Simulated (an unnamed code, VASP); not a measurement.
Two plane-wave programs on Ti

```
Ti
1.0
     2.90153    0.00000    0.00000
    -1.45076    2.51280    0.00000
     0.00000    0.00000    4.59243
Ti
2
Direct
  0.33333 0.66667 0.25000
  0.66667 0.33333 0.75000
```

Change from the starting cell: mode 4 frozen in at +0.000 Å, equal normal strain along x, y and z -0.0125.

Alike in both runs: task single point; functional PBE; k mesh 18 × 18 × 10; occupations gaussian, width 0.15 eV; no spin polarisation.

```csv
,VASP,unnamed code
version,VASP 6.6.1,unnamed code
potentials or method,"VASP PAW PBE potentials, release 64 (Ti_sv)","scalar-relativistic, plane waves, PAW"
plane-wave cutoff (eV),520,520
valence electrons in the cell,24,24
```

The unnamed code gave:

```
gap on the k mesh at the Fermi level (eV)                     : none
pressure (GPa)                                                : 4.6
traceless stress, the component that is largest in VASP (GPa) : 0.05
```

Task: What did VASP give for the same quantities?

Result: gap on the k mesh at the Fermi level (eV): none; pressure (GPa): 4.1; traceless stress, the component that is largest in VASP (GPa): 0.05.

A gap of «none» marks a metal or a gap that the smearing closes. The functional is the same, so the differences come from potentials, cutoffs and numerics.

Run times:

- unnamed code: 16 s of wall time on 1 thread of an Arm Neoverse N1, started by `dft run input.yaml --threads 1 --pin off --max-ram 2048MiB --backend cpu --events-out ev --progress --plain --runs-dir out`.

Each run was timed once on a host shared with other jobs, which can slow it. A time includes anything else that the run computed. The unnamed code was a development build.
